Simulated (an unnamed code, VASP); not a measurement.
Two plane-wave programs on Al3GaN4

```
CELL_PARAMETERS angstrom
4.46726 0.00000 0.00000
0.00000 4.46726 0.00000
0.00000 0.00000 4.46726
ATOMIC_POSITIONS crystal
Al 0.50000 0.50000 0.00000
Al 0.50000 0.00000 0.50000
Al 0.00000 0.50000 0.50000
Ga 0.00000 0.00000 0.00000
N 0.74446 0.74446 0.25554
N 0.74446 0.25554 0.74446
N 0.25554 0.74446 0.74446
N 0.25554 0.25554 0.25554
```

Change from the starting cell: equal strain along all axes, cell held, atoms relaxed: +1.5 %.

Alike in both runs: functional r2SCAN; k mesh 6 × 6 × 6; occupations gaussian, width 0.02 eV; no spin polarisation.

The unnamed code relaxed the structure, and its values are those at the end. VASP's run is a single point on that final structure, the one shown.

|  | VASP | unnamed code |
| --- | --- | --- |
| version | VASP 6.6.1 | unnamed code |
| potentials or method | VASP PAW PBE potentials, release 64 (Al, Ga_d, N) | scalar-relativistic, plane waves, PAW |
| plane-wave cutoff (eV) | 520 | 500 |
| valence electrons in the cell | 42 | 42 |

The unnamed code gave:

* gap on the k mesh at the Fermi level (eV): 3.71
* least direct gap on the mesh (eV): 3.71
* pressure (GPa): -8.5
* rms of the force components (eV/Å): 0.001

Task: Which values does VASP return?

Result: gap on the k mesh at the Fermi level (eV): 3.73; least direct gap on the mesh (eV): 3.73; pressure (GPa): -8.5; rms of the force components (eV/Å): 0.027.

VASP's potentials were made for PBE, not for r2SCAN. The functional is the same, so the differences come from potentials, cutoffs and numerics. The unnamed code's warnings: stress scf threshold loose.

Cost of the runs:

|  | unnamed code | VASP |
| --- | --- | --- |
| wall time | 11 s | not given |
| run on | 2 threads | 1 core |
| processor | Intel Xeon Platinum 8488C (Sapphire Rapids) | Intel Xeon Platinum 8259CL (Skylake/Cascade Lake) |
| launch command | `dft run input.yaml --threads 2 --pin off --max-ram 5120MiB --backend cpu --events-out ev --progress --plain --runs-dir out` | `mpirun -np 1 vasp_std > vasp.out` |

Each run was timed once on a shared host, so it is rough. The unnamed code's time covers its whole relaxation, of 2 steps. The unnamed code was a development build. These times show the scale of the cost.
